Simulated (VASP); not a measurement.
Set up this calculation in VASP 6.6.1, as the native input.

```
Task                   : single point
Functional             : PBE
Potentials or basis    : VASP PAW PBE potentials, release 64 (Yb)
Cutoff                 : 520 eV
k mesh                 : 36 × 36 × 36
Occupations            : fermi-dirac, width 0.0612256 eV
Spin                   : no spin polarisation
Dipole correction      : no
Further INCAR settings : ALGO = Normal; EDIFF = 1e-07; NBANDS = 18
```

The structure of Yb lies in POSCAR:

```
Yb
1.0
    0.0000000000      2.5778683191      2.5778683191
    2.5778683191      0.0000000000      2.5778683191
    2.5778683191      2.5778683191      0.0000000000
Yb
1
Direct
    0.0000000000      0.0000000000      0.0000000000
```

The input as run:

INCAR

```
SYSTEM = Yb
ALGO = Normal
EDIFF = 1E-7
ENCUT = 520
GGA = PE
ISIF = 2
ISMEAR = -1
LASPH = .TRUE.
LCHARG = .FALSE.
LREAL = .FALSE.
LWAVE = .FALSE.
NBANDS = 18
NELM = 60
PREC = Accurate
SIGMA = 0.06122561905347299
```

KPOINTS

```
k-points
0
G
  36 36 36
  0 0 0
```

Potentials or basis: VASP PAW PBE potentials, release 64 (Yb).

Command:

```sh
$ cat potpaw_PBE.64/Yb/POTCAR > POTCAR
$ mpirun -np 1 vasp_std > vasp.out
```

Results of the run:

The pressure is 0.6 GPa and the band gap on the k mesh is zero (bands 12 and 13 overlap by 0.01 eV).

Caveat: spin-orbit coupling is left out, which moves the levels of the heavy elements.

Run time: 18 min on 1 thread of Intel(R) Xeon(R) Platinum 8488C (Sapphire Rapids) (shared host), peak memory 0.88 GiB.
